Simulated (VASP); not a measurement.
# Cs (R-3m) in VASP: further runs

Runs on Cs. Level: PBE. Tasks: relaxation of cell and atoms, single point.

Everything below comes from runs of VASP 6.6.1. Logs are shortened: lines on timing, memory, paths and dates and some standing lists are left out, and cuts for length are marked.

## 1. The cell of the first run

The structure is trigonal, space group R-3m (No. 166). Conventional cell: a = 5.476 Å, b = 5.476 Å, c = 13.511 Å, α = 90.00°, β = 90.00°, γ = 120.00°.

This isn't the form of Cs at room conditions, which is bcc.

## 2. Relaxation of cell and atoms, PBE

INCAR reads:

```
SYSTEM = Cs
  ALGO = Normal
  EDIFF = 1E-7
  EDIFFG = -0.01
  ENCUT = 500
  GGA = PE
  GGA_COMPAT = .FALSE.
  IBRION = 2
  ISIF = 3
  ISMEAR = 0
  LASPH = .TRUE.
  LCHARG = .FALSE.
  LREAL = .FALSE.
  LWAVE = .FALSE.
  NELM = 120
  NELMIN = 4
  NSW = 65
  PREC = Accurate
  SIGMA = 0.1
```

KPOINTS reads:

```
k-points
0
G
  9 9 4
  0 0 0
```

POSCAR reads:

```
Cs
1.0
    5.4761060481      0.0000000000      0.0000000000
   -2.7380530240      4.7424469515      0.0000000000
    0.0000000000      0.0000000000     13.5112846734
Cs
3
Direct
    0.0000000000      0.0000000000      0.0000000000
    0.3333333333      0.6666666667      0.3333333333
    0.6666666667      0.3333333333      0.6666666667
```

Potentials or basis: VASP PAW PBE potentials, release 64 (Cs_sv).

Command:

```sh
cat potpaw_PBE.64/Cs_sv/POTCAR > POTCAR
mpirun -np 1 vasp_std > vasp.out
```

OUTCAR:

```text
SYSTEM = Cs
   EDIFF = 1E-7
   EDIFFG = -0.01
   ENCUT = 500
   GGA = PE
   IBRION = 2
   ISIF = 3
   ISMEAR = 0
   LASPH = .TRUE.
   LREAL = .FALSE.
   NELM = 120
   NELMIN = 4
   NSW = 65
   PREC = Accurate

 ion  position               nearest neighbor table
   1  0.000  0.000  0.000-
   2  0.333  0.667  0.333-
   3  0.667  0.333  0.667-

  LATTYP: Found a hexagonal cell.
 ALAT       =     5.4761060481
 C/A-ratio  =     2.4673161102

  Lattice vectors:

 A1 = (   5.4761060481,   0.0000000000,   0.0000000000)
 A2 = (  -2.7380530240,   4.7424469515,   0.0000000000)
 A3 = (   0.0000000000,   0.0000000000,  13.5112846734)

Analysis of symmetry for initial positions (statically):
=====================================================================
 Subroutine PRICEL returns following result:

  LATTYP: Found a trigonal (rhomboedric) cell.
 ALAT       =     5.5027066655
 COS(alpha) =     0.5048224127

  Lattice vectors:

 A1 = (   2.7380530238,  -1.5808156503,   4.5037615573)
 A2 = (  -0.0000000002,   3.1616313012,   4.5037615573)
 A3 = (  -2.7380530235,  -1.5808156508,   4.5037615587)

   3 primitive cells build up your supercell.

 Routine SETGRP: Setting up the symmetry group for a
 hexagonal supercell.

 Subroutine GETGRP returns: Found 12 space group operations
 (whereof 12 operations were pure point group operations)
 out of a pool of 24 trial point group operations.

The static configuration has the point symmetry D_3d.

Analysis of symmetry for dynamics (positions and initial velocities):
=====================================================================
 Subroutine PRICEL returns following result:

  LATTYP: Found a trigonal (rhomboedric) cell.
 ALAT       =     5.5027066655
 COS(alpha) =     0.5048224127

  Lattice vectors:

 A1 = (   2.7380530238,  -1.5808156503,   4.5037615573)
 A2 = (  -0.0000000002,   3.1616313012,   4.5037615573)
 A3 = (  -2.7380530235,  -1.5808156508,   4.5037615587)

   3 primitive cells build up your supercell.

[... 91 lines left out ...]
   dimension x,y,z NGXF=    80 NGYF=   80 NGZF=  200
   ions per type =               3
   NGX,Y,Z   is equivalent  to a cutoff of  12.14, 12.14, 12.30 a.u.
   NGXF,Y,Z  is equivalent  to a cutoff of  24.29, 24.29, 24.61 a.u.
 SYSTEM =  Cs
   PREC   = accura    normal or accurate (medium, high low for compatibility)
   ISTART =      0    job   : 0-new  1-cont  2-samecut
   ICHARG =      2    charge: 1-file 2-atom 10-const
   ISPIN  =      1    spin polarized calculation?
   LNONCOLLINEAR =      F non collinear calculations
   LSORBIT =      F    spin-orbit coupling
   LASPH  =      T    aspherical Exc in radial PAW
   ENCUT  =  500.0 eV  36.75 Ry    6.06 a.u.   9.98  9.98 24.63*2*pi/ulx,y,z
   NELM   =    120;   NELMIN=  4; NELMDL= -5     # of ELM steps
   EDIFF  = 0.1E-06   stopping-criterion for ELM
   LREAL  =      F    real-space projection
   EDIFFG = -.1E-01   stopping-criterion for IOM
   NSW    =     65    number of steps for IOM
   IBRION =      2    ionic relax: 0-MD 1-quasi-New 2-CG
   NFREE  =      1    steps in history (QN), initial steepest desc. (CG)
   ISIF   =      3    stress and relaxation
   ISYM   =      2    0-nonsym 1-usesym 2-fastsym
   POTIM  = 0.5000    time-step for ionic-motion
   TEBEG  =    0.0;   TEEND  =   0.0 temperature during run
   PSTRESS=    0.0 pullay stress
   NELECT =      27.0000    total number of electrons
   NUPDOWN=      -1.0000    fix difference up-down
   EMIN   =  10.00;   EMAX   =-10.00  energy-range for DOS
   EFERMI =   0.00;   METHOD = LEGACY
   ISMEAR =     0;   SIGMA  =   0.10  broadening in eV -4-tet -1-fermi 0-gaus
   EFERMI_NEDOS =   21; number of points for ismear=-14 and -15
   IALGO  =     38    algorithm
   IMIX   =      4    mixing-type and parameters
     AMIX     =   0.40;   BMIX     =  1.00
     AMIX_MAG =   1.60;   BMIX_MAG =  1.00
  volume/ion in A,a.u.               =     116.96       789.31
  Fermi-wavevector in a.u.,A,eV,Ry     =   0.696315  1.315845  6.596847  0.484855
  Thomas-Fermi vector in A             =   1.779331
   LORBIT       =      0    0 simple, 1 ext, 2 COOP (PROOUT), +10 PAW based schemes
   GGA     = PE    functional components
   LHFCALC =     F    Hartree Fock is set to
   AEXX    =    0.0000 exact exchange contribution
   IVDW    =     0    specifies the selected vdW correction
   LEPSILON=     F    determine dielectric tensor
   LRPA    =     F    only Hartree local field effects (RPA)
 conjugate gradient relaxation of ions
 non-spin polarized calculation
 Gauss-broadening in eV      SIGMA  =   0.10
  energy-cutoff  :      500.00
  volume of cell :      350.89
 maximum number of plane-waves:      8946
   NGX = 19   NGY = 19   NGZ = 49

 number of electron      26.9999999 magnetization

 Free energy of the ion-electron system (eV)
  ---------------------------------------------------
  ext. energy  EPLUGINS =         0.00000000
  ---------------------------------------------------
  free energy    TOTEN  =        -2.56360075 eV

  energy without entropy =       -2.54333267  energy(sigma->0) =       -2.55346671

 E-fermi :   0.4281     XC(G=0):  -5.3640

 val. band max:        0.4216730855   @ k =   0.4444   0.0000   0.5000
 cond. band min:       0.4408328532   @ k =   0.3333   0.0000   0.0000
 fundamental gap:      0.0191597677
 Fermi energy:         0.4280991790

 k-point     1 :       0.0000    0.0000    0.0000
  band No.  band energies     occupation
      1     -23.4508      2.00000
      2     -23.4468      2.00000
      3     -23.4468      2.00000
      4     -10.2939      2.00000
      5     -10.2939      2.00000
      6     -10.2102      2.00000
[... 457 lines left out ...]
      4     -10.2918      2.00000
      5     -10.2856      2.00000
      6     -10.2735      2.00000
[... 9 lines left out ...]
     16       1.5027      0.00000
     17       1.7426      0.00000

 [... further k-points ...]
[... 5 lines left out ...]
  --------------------------------------------------------------------------------------
  -------------------------------------------------------------------------------------
  Total       -0.0202014     -0.0202014      0.0174122     -0.0000000      0.0000000      0.0000000
  in kB       -0.0922402     -0.0922402      0.0795048     -0.0000000      0.0000000      0.0000000
  external PRESSURE =      -0.0349919 kB  Pullay stress =       0.0000000 kB

 VOLUME and BASIS-vectors are now :
 -----------------------------------------------------------------------------
  energy-cutoff  :      500.00
  volume of cell :      350.89
      direct lattice vectors                 reciprocal lattice vectors
     5.476106048  0.000000000  0.000000000     0.182611511  0.105430805  0.000000000
    -2.738053024  4.742446951  0.000000000     0.000000000  0.210861610  0.000000000
     0.000000000  0.000000000 13.511284673     0.000000000  0.000000000  0.074012207

 POSITION                                       TOTAL-FORCE (eV/Angst)
 -----------------------------------------------------------------------------------
      0.00000      0.00000      0.00000         0.000000      0.000000     -0.000000
     -0.00000      3.16163      4.50376         0.000000      0.000000     -0.000000
      2.73805      1.58082      9.00752        -0.000000     -0.000000      0.000000
 -----------------------------------------------------------------------------------
    total drift:                               -0.000000     -0.000000     -0.000000

  FREE ENERGIE OF THE ION-ELECTRON SYSTEM (eV)
  ---------------------------------------------------
  free  energy   TOTEN  =        -2.5636007453 eV

  energy  without entropy=       -2.5433326655  energy(sigma->0) =       -2.55346671

 reached required accuracy - stopping structural energy minimisation
```

Wall time 2.6 min (1 thread of Intel Xeon Platinum 8259CL at 2.50GHz (Skylake/Cascade Lake), shared host); peak memory 0.51 GiB.

Results:

- Free energy: -2.5636 eV
- Pressure after relaxing: 0.0 GPa
- Band gap on the k mesh: zero (an odd number of electrons rules out a gap without spin polarisation)

Final structure:
```
Cs
1.0
     5.47611    0.00000    0.00000
    -2.73805    4.74245    0.00000
     0.00000    0.00000   13.51128
Cs
3
Cartesian
  0.0000 0.0000 0.0000
  0.0000 3.1616 4.5038
  2.7381 1.5808 9.0075
```

Caveat: spin-orbit coupling is left out, which moves the levels of the heavy elements.

## 3. Single point, PBE

INCAR reads:

```
PREC = Accurate
ENCUT = 500
EDIFF = 1E-6
ISMEAR = 0
SIGMA = 0.1
LREAL = F
LASPH = T
NELM = 120
ALGO = Normal
ISIF = 2
LWAVE = F
LCHARG = T
GGA = PE
LELF = T
LVHAR = T
NBANDS = 20
GGA_COMPAT = F
```

KPOINTS reads:

```
Automatic mesh
0
Gamma
  9 9 4
```

POSCAR is that of step 2.

Potentials or basis: VASP PAW PBE potentials, release 64 (Cs_sv).

Command:

```sh
cat potpaw_PBE.64/Cs_sv/POTCAR > POTCAR
mpirun -np 1 vasp_std > vasp.out
```

It took 5.3 min on 1 thread of Oxide Virtual Turin-like, shared host; peak memory 0.49 GiB.

It converged, with:

```yaml
Free_energy: -2.5636 eV
Pressure: 0.0 GPa
Band_gap_on_the_k_mesh: zero (an odd number of electrons rules out a gap without spin polarisation)
```

Levels at points of the mesh, in eV from the Fermi level:
```tsv
k point	band 11	band 12	band 13	band 14	band 15	band 16	band 17	band 18
(0.00, 0.00, 0.00)	-10.63	-10.63	-1.68	-0.68	-0.68	1.23	1.23	2.40
(0.00, 0.00, 0.50)	-10.63	-10.63	-1.40	-1.40	-0.05	0.71	1.94	1.94
```

Caveat: spin-orbit coupling is left out, which moves the levels of the heavy elements.
